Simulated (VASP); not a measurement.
# MnO (Pmmn) in VASP: single point with PBEsol

Aim: the single point of MnO with PBEsol.

Everything below comes from runs of VASP 6.6.1. Logs are shortened: lines on timing, memory, paths and dates and some standing lists are left out, and cuts for length are marked.

### 1 The cell of the first run

The structure is orthorhombic, space group Pmmn (No. 59). Conventional cell: a = 3.155 Å, b = 4.397 Å, c = 3.097 Å, α = 90.00°, β = 90.00°, γ = 90.00°. Mn (site symmetry mm2) has 6 O at 2.19 to 2.23 Å within 2.9 Å. O (site symmetry mm2) has 6 Mn at 2.19 to 2.23 Å within 2.9 Å.

### 2 Single point, PBEsol, collinear spin, antiferromagnetic start

Contents of INCAR:

```
  PREC = Accurate
  ENCUT = 520
  EDIFF = 1E-6
  ISMEAR = -1
  SIGMA = 0.05
  LREAL = F
  LASPH = T
  NELM = 150
  ALGO = Normal
  ISIF = 2
  LWAVE = F
  LCHARG = T
  ISPIN = 2
  MAGMOM = 5.2 -5.2 5.2 -5.2 0 0 0 0
  LORBIT = 11
  LMAXMIX = 4
  GGA = PS
  LELF = T
  LVHAR = T
  NBANDS = 52
```

Contents of KPOINTS:

```
Automatic mesh
0
Gamma
  7 5 4
```

Contents of POSCAR:

```
MnO
1.0
    3.1546050000      0.0000000000      0.0000000000
    0.0000000000      4.3970590000      0.0000000000
    0.0000000000      0.0000000000      6.1931870000
Mn O
4 4
Direct
    0.0000000000      0.5000000000      0.6358560000
    0.5000000000      0.0000000000      0.3641440000
    0.0000000000      0.5000000000      0.1358610000
    0.5000000000      0.0000000000      0.8641390000
    0.5000000000      0.5000000000      0.8818540000
    0.0000000000      0.0000000000      0.6180720000
    0.5000000000      0.5000000000      0.3819280000
    0.0000000000      0.0000000000      0.1181460000
```

Potentials or basis: VASP PAW PBE potentials, release 64 (Mn_pv, O).

The run is started by

```sh
cat potpaw_PBE.64/Mn_pv/POTCAR potpaw_PBE.64/O/POTCAR > POTCAR
mpirun -np 1 vasp_std > vasp.out
```

OUTCAR:

```text
PREC = Accurate
   ENCUT = 520
   EDIFF = 1E-6
   ISMEAR = -1
   LREAL = F
   LASPH = T
   NELM = 150
   ISIF = 2
   ISPIN = 2
   LORBIT = 11
   GGA = PS

 ion  position               nearest neighbor table
   1  0.000  0.500  0.636-   5 2.19   5 2.19   6 2.20   6 2.20   7 2.23   7 2.23   4 3.05   4 3.05
                             4 3.05   4 3.05   3 3.10   3 3.10
   2  0.500  0.000  0.364-   8 2.19   8 2.19   7 2.20   7 2.20   6 2.23   6 2.23   3 3.05   3 3.05
                             3 3.05   3 3.05   4 3.10   4 3.10
   3  0.000  0.500  0.136-   7 2.19   7 2.19   8 2.20   8 2.20   5 2.23   5 2.23   2 3.05   2 3.05
                             2 3.05   2 3.05   1 3.10   1 3.10
   4  0.500  0.000  0.864-   6 2.19   6 2.19   5 2.20   5 2.20   8 2.23   8 2.23   1 3.05   1 3.05
                             1 3.05   1 3.05   2 3.10   2 3.10
   5  0.500  0.500  0.882-   1 2.19   1 2.19   4 2.20   4 2.20   3 2.23   3 2.23
   6  0.000  0.000  0.618-   4 2.19   4 2.19   1 2.20   1 2.20   2 2.23   2 2.23
   7  0.500  0.500  0.382-   3 2.19   3 2.19   2 2.20   2 2.20   1 2.23   1 2.23
   8  0.000  0.000  0.118-   2 2.19   2 2.19   3 2.20   3 2.20   4 2.23   4 2.23

  LATTYP: Found a simple orthorhombic cell.
 ALAT       =     3.1546050000
 B/A-ratio  =     1.3938540641
 C/A-ratio  =     1.9632210689

  Lattice vectors:

 A1 = (   3.1546050000,   0.0000000000,   0.0000000000)
 A2 = (   0.0000000000,   4.3970590000,   0.0000000000)
 A3 = (   0.0000000000,   0.0000000000,   6.1931870000)

Analysis of symmetry for initial positions (statically):
=====================================================================
 Subroutine PRICEL returns:
 Original cell was already a primitive cell.

 Routine SETGRP: Setting up the symmetry group for a
 simple orthorhombic supercell.

 Subroutine GETGRP returns: Found  8 space group operations
 (whereof  4 operations were pure point group operations)
 out of a pool of  8 trial point group operations.

The static configuration has the point symmetry C_2v.
 The point group associated with its full space group is D_2h.

Analysis of symmetry for dynamics (positions and initial velocities):
=====================================================================
 Subroutine PRICEL returns:
 Original cell was already a primitive cell.

 Routine SETGRP: Setting up the symmetry group for a
 simple orthorhombic supercell.

 Subroutine GETGRP returns: Found  8 space group operations
 (whereof  4 operations were pure point group operations)
 out of a pool of  8 trial point group operations.

The dynamic configuration has the point symmetry C_2v.
 The point group associated with its full space group is D_2h.

Analysis of structural, dynamic, and magnetic symmetry:
=====================================================================
 Subroutine PRICEL returns:
 Original cell was already a primitive cell.

 Routine SETGRP: Setting up the symmetry group for a
 simple orthorhombic supercell.

 Subroutine GETGRP returns: Found  8 space group operations
 (whereof  4 operations were pure point group operations)
 out of a pool of  8 trial point group operations.

The overall configuration has the point symmetry C_2v.
 The point group associated with its full space group is D_2h.

 Subroutine INISYM returns: Found  8 space group operations
 (whereof  4 operations are pure point group operations),
 and found     1 'primitive' translations

----------------------------------------------------------------------------------------

                                     Primitive cell

  volume of cell :      85.9056

  direct lattice vectors                    reciprocal lattice vectors
     3.154605000  0.000000000  0.000000000     0.316996898  0.000000000  0.000000000
     0.000000000  4.397059000  0.000000000     0.000000000  0.227424740  0.000000000
     0.000000000  0.000000000  6.193187000     0.000000000  0.000000000  0.161467755

  length of vectors
     3.154605000  4.397059000  6.193187000     0.316996898  0.227424740  0.161467755

  position of ions in fractional coordinates (direct lattice)
     0.000000000  0.500000000  0.635856000
     0.500000000  0.000000000  0.364144000
     0.000000000  0.500000000  0.135861000
     0.500000000  0.000000000  0.864139000
     0.500000000  0.500000000  0.881854000
     0.000000000  0.000000000  0.618072000
     0.500000000  0.500000000  0.381928000
     0.000000000  0.000000000  0.118146000

  ion indices of the primitive-cell ions
   primitive index   ion index
                 1           1
                 2           2
                 3           3
                 4           4
                 5           5
                 6           6
                 7           7
                 8           8

----------------------------------------------------------------------------------------

 KPOINTS: Automatic mesh

Automatic generation of k-mesh.
 Grid dimensions read from file:
 generate k-points for:    7    5    4

 Generating k-lattice:

  Cartesian coordinates                     Fractional coordinates (reciprocal lattice)
     0.045285271  0.000000000  0.000000000     0.142857143  0.000000000  0.000000000
     0.000000000  0.045484948  0.000000000     0.000000000  0.200000000  0.000000000
     0.000000000  0.000000000  0.040366939     0.000000000  0.000000000  0.250000000

  Length of vectors
     0.045285271  0.045484948  0.040366939

  Shift w.r.t. Gamma in fractional coordinates (k-lattice)
     0.000000000  0.000000000  0.000000000

 Subroutine IBZKPT returns following result:
 ===========================================

 Found     36 irreducible k-points:

 Following reciprocal coordinates:
            Coordinates               Weight
  0.000000  0.000000  0.000000      1.000000
  0.142857  0.000000  0.000000      2.000000
  0.285714  0.000000  0.000000      2.000000
  0.428571  0.000000  0.000000      2.000000
  0.000000  0.200000  0.000000      2.000000
  0.142857  0.200000  0.000000      4.000000
[... 16 lines left out ...]
  0.285714  0.400000  0.250000      8.000000
  0.428571  0.400000  0.250000      8.000000
 [... further k-points ...]
   k-points           NKPTS =     36   k-points in BZ     NKDIM =     36   number of bands    NBANDS=     52
   number of dos      NEDOS =    301   number of ions     NIONS =      8
   total plane-waves  NPLWV =  41472
   dimension x,y,z NGX =    24 NGY =   36 NGZ =   48
   dimension x,y,z NGXF=    48 NGYF=   72 NGZF=   96
   ions per type =               4   4
   NGX,Y,Z   is equivalent  to a cutoff of  12.65, 13.61, 12.88 a.u.
   NGXF,Y,Z  is equivalent  to a cutoff of  25.30, 27.22, 25.77 a.u.
 SYSTEM =  unknown system
   PREC   = accura    normal or accurate (medium, high low for compatibility)
   ISTART =      0    job   : 0-new  1-cont  2-samecut
   ICHARG =      2    charge: 1-file 2-atom 10-const
   ISPIN  =      2    spin polarized calculation?
   LNONCOLLINEAR =      F non collinear calculations
   LSORBIT =      F    spin-orbit coupling
   LASPH  =      T    aspherical Exc in radial PAW
   ENCUT  =  520.0 eV  38.22 Ry    6.18 a.u.   5.87  8.18 11.52*2*pi/ulx,y,z
   NELM   =    150;   NELMIN=  2; NELMDL= -5     # of ELM steps
   EDIFF  = 0.1E-05   stopping-criterion for ELM
   LREAL  =      F    real-space projection
   EDIFFG = 0.1E-04   stopping-criterion for IOM
   NSW    =      0    number of steps for IOM
   IBRION =     -1    ionic relax: 0-MD 1-quasi-New 2-CG
   NFREE  =      0    steps in history (QN), initial steepest desc. (CG)
   ISIF   =      2    stress and relaxation
   ISYM   =      2    0-nonsym 1-usesym 2-fastsym
   POTIM  = 0.5000    time-step for ionic-motion
   TEBEG  =    0.0;   TEEND  =   0.0 temperature during run
   PSTRESS=    0.0 pullay stress
   NELECT =      76.0000    total number of electrons
   NUPDOWN=      -1.0000    fix difference up-down
   EMIN   =  10.00;   EMAX   =-10.00  energy-range for DOS
   EFERMI =   0.00;   METHOD = LEGACY
   ISMEAR =    -1;   SIGMA  =   0.05  broadening in eV -4-tet -1-fermi 0-gaus
   EFERMI_NEDOS =   21; number of points for ismear=-14 and -15
   IALGO  =     38    algorithm
   IMIX   =      4    mixing-type and parameters
     AMIX     =   0.40;   BMIX     =  1.00
     AMIX_MAG =   1.60;   BMIX_MAG =  1.00
  volume/ion in A,a.u.               =      10.74        72.46
  Fermi-wavevector in a.u.,A,eV,Ry     =   1.571589  2.969872 33.604904  2.469891
  Thomas-Fermi vector in A             =   2.673150
   LORBIT       =     11    0 simple, 1 ext, 2 COOP (PROOUT), +10 PAW based schemes
   GGA     = PS    functional components
   LHFCALC =     F    Hartree Fock is set to
   AEXX    =    0.0000 exact exchange contribution
   IVDW    =     0    specifies the selected vdW correction
   LEPSILON=     F    determine dielectric tensor
   LRPA    =     F    only Hartree local field effects (RPA)
 spin polarized calculation
  energy-cutoff  :      520.00
  volume of cell :       85.91
 maximum number of plane-waves:      2348
 NGX is ok and might be reduce to    24

 number of electron      75.9999914 magnetization      -0.0000000

 number of electron      75.9999914 magnetization       0.0000000

 Free energy of the ion-electron system (eV)
  ---------------------------------------------------
  ext. energy  EPLUGINS =         0.00000000
  ---------------------------------------------------
  free energy    TOTEN  =       -69.18120568 eV

  energy without entropy =      -69.15077838  energy(sigma->0) =      -69.16599203

 E-fermi :   7.8079     XC(G=0): -12.2316

 val. band max:        7.8066426604   @ k =   0.1429   0.4000   0.0000
 cond. band min:       7.8150361481   @ k =   0.0000   0.0000   0.2500
 fundamental gap:      0.0083934877
 Fermi energy:         7.8078814593

 spin component 1

 k-point     1 :       0.0000    0.0000    0.0000
  band No.  band energies     occupation
      1     -42.7010      1.00000
      2     -42.6974      1.00000
      3     -42.6533      1.00000
      4     -42.6139      1.00000
      5     -42.6127      1.00000
      6     -42.6096      1.00000
[... 42 lines left out ...]
     49      11.3143      0.00000
     50      13.0273      0.00000
[... 1217 lines left out ...]
     49      12.3313      0.00000
     50      12.8600      0.00000

 [... further k-points ...]

 spin component 2

 k-point     1 :       0.0000    0.0000    0.0000
  band No.  band energies     occupation
      1     -42.7010      1.00000
      2     -42.6974      1.00000
      3     -42.6533      1.00000
      4     -42.6139      1.00000
      5     -42.6127      1.00000
      6     -42.6096      1.00000
[... 42 lines left out ...]
     49      11.3143      0.00000
     50      13.0273      0.00000
[... 1217 lines left out ...]
     49      12.3313      0.00000
     50      12.8600      0.00000

 [... further k-points ...]

 [bands above 50 left out]

------------------------ aborting loop because EDIFF is reached ----------------------------------------

  FORCE on cell =-STRESS in cart. coord.  units (eV):
  Direction    XX          YY          ZZ          XY          YZ          ZX
  --------------------------------------------------------------------------------------
  -------------------------------------------------------------------------------------
  Total       -2.7064973     -2.4988161     -1.5625925      0.0000000      0.0000000      0.0000000
  in kB      -50.4773679    -46.6040221    -29.1430396      0.0000000      0.0000000      0.0000000
  external PRESSURE =     -42.0748099 kB  Pullay stress =       0.0000000 kB

 VOLUME and BASIS-vectors are now :
 -----------------------------------------------------------------------------
  energy-cutoff  :      520.00
  volume of cell :       85.91
      direct lattice vectors                 reciprocal lattice vectors
     3.154605000  0.000000000  0.000000000     0.316996898  0.000000000  0.000000000
     0.000000000  4.397059000  0.000000000     0.000000000  0.227424740  0.000000000
     0.000000000  0.000000000  6.193187000     0.000000000  0.000000000  0.161467755

 POSITION                                       TOTAL-FORCE (eV/Angst)
 -----------------------------------------------------------------------------------
      0.00000      2.19853      3.93798         0.000000      0.000000     -0.086018
      1.57730      0.00000      2.25521         0.000000      0.000000      0.086018
      0.00000      2.19853      0.84141         0.000000      0.000000     -0.085644
      1.57730      0.00000      5.35177         0.000000      0.000000      0.085644
      1.57730      2.19853      5.46149         0.000000      0.000000     -0.028579
      0.00000      0.00000      3.82784         0.000000      0.000000      0.031860
      1.57730      2.19853      2.36535         0.000000      0.000000     -0.031860
      0.00000      0.00000      0.73170         0.000000      0.000000      0.028579
 -----------------------------------------------------------------------------------
    total drift:                                0.000000      0.000000      0.000000

  FREE ENERGIE OF THE ION-ELECTRON SYSTEM (eV)
  ---------------------------------------------------
  free  energy   TOTEN  =       -69.1812056820 eV

  energy  without entropy=      -69.1507783798  energy(sigma->0) =      -69.16599203

 total charge

# of ion       s       p       d       tot
------------------------------------------
    1        0.213   6.191   4.968  11.372
    2        0.213   6.191   4.968  11.372
    3        0.213   6.191   4.968  11.372
    4        0.213   6.191   4.968  11.372
    5        1.556   3.406   0.000   4.962
    6        1.556   3.406   0.000   4.962
    7        1.556   3.406   0.000   4.962
    8        1.556   3.406   0.000   4.962
--------------------------------------------------
tot          7.076  38.385  19.873  65.334

 magnetization (x)

# of ion       s       p       d       tot
------------------------------------------
    1        0.032   0.033   4.254   4.318
    2       -0.032  -0.033  -4.254  -4.318
    3        0.032   0.033   4.254   4.318
    4       -0.032  -0.033  -4.254  -4.318
    5        0.011   0.066   0.000   0.076
    6       -0.011  -0.066   0.000  -0.076
    7        0.011   0.066   0.000   0.076
    8       -0.011  -0.066   0.000  -0.076
--------------------------------------------------
tot         -0.000   0.000  -0.000  -0.000
```

It took 4.8 min on 1 thread of Intel Xeon 8481C, shared host; peak memory 0.37 GiB.

Results:

```
Free energy                                           : -69.1812 eV
Pressure                                              : -4.2 GPa
Largest force                                         : 0.086 eV/Å
Band gap on the k mesh                                : zero (filled and empty bands overlap)
Net moment                                            : 0.00 μB per cell
Site moments                                          : Mn +4.32, -4.32 (each value once); O +0.08, -0.08 (each value once) μB
Valence electrons inside the program's atomic spheres : Mn 11.37; O 4.96
```

Forces in eV/Å, atoms in the order of the input:
```
Mn   0.000  0.000 -0.086
Mn   0.000  0.000  0.086
Mn   0.000  0.000 -0.086
Mn   0.000  0.000  0.086
O    0.000  0.000 -0.029
O    0.000  0.000  0.032
O    0.000  0.000 -0.032
O    0.000  0.000  0.029
```

Caveat: the cell stands under tension; the PAW data sets were made with another functional, which shifts forces and pressure a little; semilocal functionals often make such compounds metallic where correlation or magnetic order opens a gap, which also shifts bond lengths. With open d or f shells a metallic result of PBEsol can be an artefact of self-interaction; +U or a hybrid may open a gap.
